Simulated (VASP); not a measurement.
A run of VASP 6.6.1 is set up as follows.

The input INCAR:

```
SYSTEM = Ta5Cu
PREC = Accurate
ENCUT = 600
EDIFF = 1E-6
ISMEAR = 0
SIGMA = 0.2
LREAL = .FALSE.
LASPH = .TRUE.
NELM = 120
ALGO = Normal
ISIF = 2
LWAVE = .FALSE.
LCHARG = .TRUE.
GGA = PE
LELF = .TRUE.
LVHAR = .TRUE.
NBANDS = 42
GGA_COMPAT = .FALSE.
```

File KPOINTS:

```
regular mesh
0
G
  4 4 4
  0 0 0
```

The input POSCAR:

```
Ta5Cu
1.0
    5.0355921838     -0.0000000031      0.0000000000
   -2.5177960892      4.3609507558      0.0000000000
    0.0000000000      0.0000000000      4.8431360007
Ta Cu
5 1
Direct
    0.3333333333      0.6666666667      0.0000000000
    0.0000000000      0.6690748627      0.5000000000
    0.6690748627      0.0000000000      0.5000000000
    0.3309251373      0.3309251373      0.5000000000
    0.6666666667      0.3333333333      0.0000000000
    0.0000000000      0.0000000000      0.0000000000
```

Potentials or basis: VASP PAW PBE potentials, release 64 (Ta_pv, Cu).

Command:

```bash
$ cat potpaw_PBE.64/Ta_pv/POTCAR potpaw_PBE.64/Cu/POTCAR > POTCAR
$ mpirun -np 1 vasp_std > vasp.out
```

Task: What does it give for the pressure?

Result: 0.5 GPa.

Task: What does it give for the largest force?

Result: 0.085 eV/Å.

Task: Estimate the band gap on the k mesh.

Result: Zero (bands 33 and 34 overlap by 0.72 eV).

Forces in eV/Å, atoms in the order of the input:
```
Ta   0.000  0.000  0.000
Ta   0.043 -0.074  0.000
Ta  -0.085  0.000  0.000
Ta   0.043  0.074  0.000
Ta   0.000  0.000  0.000
Cu   0.000  0.000  0.000
```

Caveat: the k points lie up to 0.36 Å⁻¹ apart, too coarse for converged energies and pressures of a metal; spin-orbit coupling is left out, which moves the levels of the heavy elements.

Run time: the PBE single point behind this (6 atoms in its input) needed 1.7 min of wall time on one MPI rank of Intel Xeon 8481C. The host was shared, so the time is rough.
